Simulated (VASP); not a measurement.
Ba7Ti7AlO24 (a cell with a defect), 39 atoms in the cell. The cell holds a defect, 39 atoms: a = 7.940 Å, b = 7.940 Å, c = 7.940 Å, α = 90.00°, β = 90.00°, γ = 90.00°. 

| Quantity | Value |
| --- | --- |
| Program | VASP 6.6.1 |
| Task | single point |
| Functional | r2SCAN |
| Potentials or basis | VASP PAW PBE potentials, release 64 (Ba_sv, Al, Ti_sv, O) |
| Cutoff | 580 eV |
| k mesh | 1 × 1 × 1, shifted |
| Occupations | fermi-dirac, width 0.05 eV |
| Spin | no spin polarisation |
| Dipole correction | no |
| Charge | -1 |
| Further INCAR settings | LREAL = Auto; ALGO = Normal; EDIFF = 1e-06; NBANDS = 176; ISYM = 0; NELECT = 302.0 |

Potentials or basis: VASP PAW PBE potentials, release 64 (Ba_sv, Al, Ti_sv, O).

Launch:

```sh
$ cat potpaw_PBE.64/Ba_sv/POTCAR potpaw_PBE.64/Al/POTCAR potpaw_PBE.64/Ti_sv/POTCAR potpaw_PBE.64/O/POTCAR > POTCAR
$ cp INCAR.step1 INCAR
$ mpirun -np 1 vasp_std > vasp.out
$ cp INCAR.step2 INCAR
$ mpirun -np 1 vasp_std > vasp.out
```

Hardware: 1 thread of Oxide Virtual Turin-like Processor, with other jobs on the host.

Task: How long does it take, and how much memory?

Result: It took 71 min on 1 thread of Oxide Virtual Turin-like Processor, with other jobs on the host, peak memory 0.79 GiB. Counts: k points 4.
